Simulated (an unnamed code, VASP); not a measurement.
**Two plane-wave programs on Hf2Sc3N**

```
Hf Sc N
1.0
     4.29402    0.00000    0.00000
     0.00000    4.29402    0.00000
     0.00000    0.00000    6.00696
Hf Sc N
2 3 1
Cartesian
  0.0000 0.0000 5.4302
  2.1470 2.1470 2.8506
  2.1470 0.0000 0.5673
  0.0000 2.1470 0.5673
  0.0000 0.0000 1.8357
  0.0000 0.0000 3.4106
```

Alike in both runs: task single point; functional PBE; k mesh 4 × 4 × 4; occupations gaussian, width 0.1 eV; no spin polarisation.

|  | VASP | unnamed code |
| --- | --- | --- |
| version | VASP 6.6.1 | unnamed code |
| potentials or method | VASP PAW PBE potentials, release 64 (Hf_pv, Sc_sv, N) | scalar-relativistic, plane waves, PAW |
| plane-wave cutoff (eV) | 520 | 420 |
| valence electrons in the cell | 58 | 90 |

|  | VASP | unnamed code | unnamed code less VASP |
| --- | --- | --- | --- |
| gap on the k mesh at the Fermi level (eV) | none | none | - |
| rms of the force components (eV/Å) | 3.900 | 3.751 | -0.1490 |

Atom by atom the forces differ by 0.183 eV/Å (rms over components). A gap of «none» marks a metal or a gap that the smearing closes. VASP's potentials hold 58 valence electrons a cell and the unnamed code's 90, so a difference there can come from the potentials and not from the codes.

The k mesh is coarse, so the values compare programs but aren't converged. Neither program's run includes spin-orbit coupling.

Run times:

- unnamed code: 20 s of wall time on 1 thread of an Arm Neoverse N1, started by `dft run input.yaml --threads 1 --pin off --max-ram 2560MiB --backend cpu --events-out ev --progress --plain --runs-dir out`.

Each run was timed once on a shared host, so it is rough. A time includes anything else that the run computed. The unnamed code was a development build.
